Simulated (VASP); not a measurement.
Set up this calculation in VASP 6.6.1, as the native input.

```
Task                   : single point
Functional             : LDA
Potentials or basis    : VASP PAW LDA potentials, release 64 (Sr_sv, O)
Cutoff                 : 600 eV
k mesh                 : 6 × 6 × 6
Occupations            : gaussian, width 0.02 eV
Spin                   : no spin polarisation
Dipole correction      : no
Further INCAR settings : ALGO = Normal; EDIFF = 1e-06; NBANDS = 15
```

The structure of SrO lies in POSCAR:

```
SrO
1.0
    0.0000000000      2.5323557089      2.5323557089
    2.5323557089      0.0000000000      2.5323557089
    2.5323557089      2.5323557089      0.0000000000
Sr O
1 1
Direct
    0.0000000000      0.0000000000      0.0000000000
    0.5000000000      0.5000000000      0.5000000000
```

These files were run (other wordings do the same):

INCAR

```
SYSTEM = SrO
PREC = Accurate
ENCUT = 600
EDIFF = 1E-6
ISMEAR = 0
SIGMA = 0.02
LREAL = .False.
LASPH = .True.
NELM = 120
ALGO = Normal
ISIF = 2
LWAVE = .False.
LCHARG = .False.
GGA = CA
NBANDS = 15
GGA_COMPAT = .False.
```

KPOINTS

```
Automatic mesh
0
Gamma
  6 6 6
  0 0 0
```

Potentials or basis: VASP PAW LDA potentials, release 64 (Sr_sv, O).

Launch:

```bash
$ cat potpaw_LDA.64/Sr_sv/POTCAR potpaw_LDA.64/O/POTCAR > POTCAR
$ mpirun -np 1 vasp_std > vasp.out
```

It gave:

| Item | Value |
| --- | --- |
| Pressure | 0.7 GPa |
| Band gap on the k mesh | 3.06 eV (least direct gap 3.11 eV) |

Wall time 9.8 s on 1 thread of Intel Xeon 8481C, with other jobs on the host, peak memory 0.15 GiB.
